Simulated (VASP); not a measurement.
Nd2BeCl:

```
CELL_PARAMETERS angstrom
4.62464 0.00000 0.00000
0.00000 4.62464 0.00000
0.00000 0.00000 5.11244
ATOMIC_POSITIONS crystal
Nd 0.00000 0.50000 0.00000
Nd 0.50000 0.00000 0.00000
Be 0.00000 0.00000 0.50000
Cl 0.00000 0.00000 0.00000
```

The cell was generated, and may not be a known phase.

| Item | Value |
| --- | --- |
| Program | VASP 6.6.1 |
| Task | relaxation of cell and atoms |
| Functional | PBE |
| Potentials or basis | VASP PAW PBE potentials, release 64 (Nd_3, Be, Cl), 4f in core |
| Cutoff | 600 eV |
| k mesh | 4 × 4 × 4 |
| Occupations | gaussian, width 0.2 eV |
| Spin | no spin polarisation |

At the start: pressure 25.7 GPa; volume 27.34 Å³/atom.

**Question.** How do energy, volume and symmetry change on relaxing?

**Answer.** Over 12 steps the energy falls by 1191.2 meV/atom and the volume is 29.55 Å³/atom (+8.1 %); space group P4/mmm (No. 123, to 0.1 Å) before and after.

Step by step:
```
step  energy change (eV)  largest force (eV/Å)  pressure (GPa)  volume (Å³)
   1              0.0000                0.0000           25.72       109.34
   2             -2.6517                0.0000           -6.51       186.39
   3             -3.9628                0.0000           -2.94       146.54
   4             -3.9638                0.0000           -2.73       145.76
   5             -3.9630                0.0000           -2.52       144.99
   6             -4.3765                0.0000           -2.63       135.57
   7             -4.1462                0.0000            5.28       107.11
   8             -4.7089                0.0000           -1.63       125.70
   9             -4.7538                0.0000           -0.13       119.14
  10             -4.7613                0.0000           -0.65       121.08
  11             -4.7612                0.0000           -0.53       120.60
  12             -4.7646                0.0000            0.39       118.19
```

Final structure:
```yaml
crystal:
  lattice:
    - [5.37014, 0.00000, 0.00000]
    - [0.00000, 5.37014, 0.00000]
    - [0.00000, 0.00000, 4.09849]
  atoms:
    - { symbol: Nd, position: [0.00000, 0.50000, 0.00000] }
    - { symbol: Nd, position: [0.50000, 0.00000, 0.00000] }
    - { symbol: Be, position: [0.00000, 0.00000, 0.50000] }
    - { symbol: Cl, position: [0.00000, 0.00000, 0.00000] }
```

Caveat: a cell axis changed by over 15 % at a fixed basis, so the end point is rough; the run has no spin polarisation.

Time and hardware: the PBE cell relaxation behind this (4 atoms in its input) took 23 min of wall time on one MPI rank of AMD EPYC 7R43 (Zen 3). Command: `mpirun -np 1 vasp_std > vasp.out`. The host was shared with other jobs, which can slow a run.
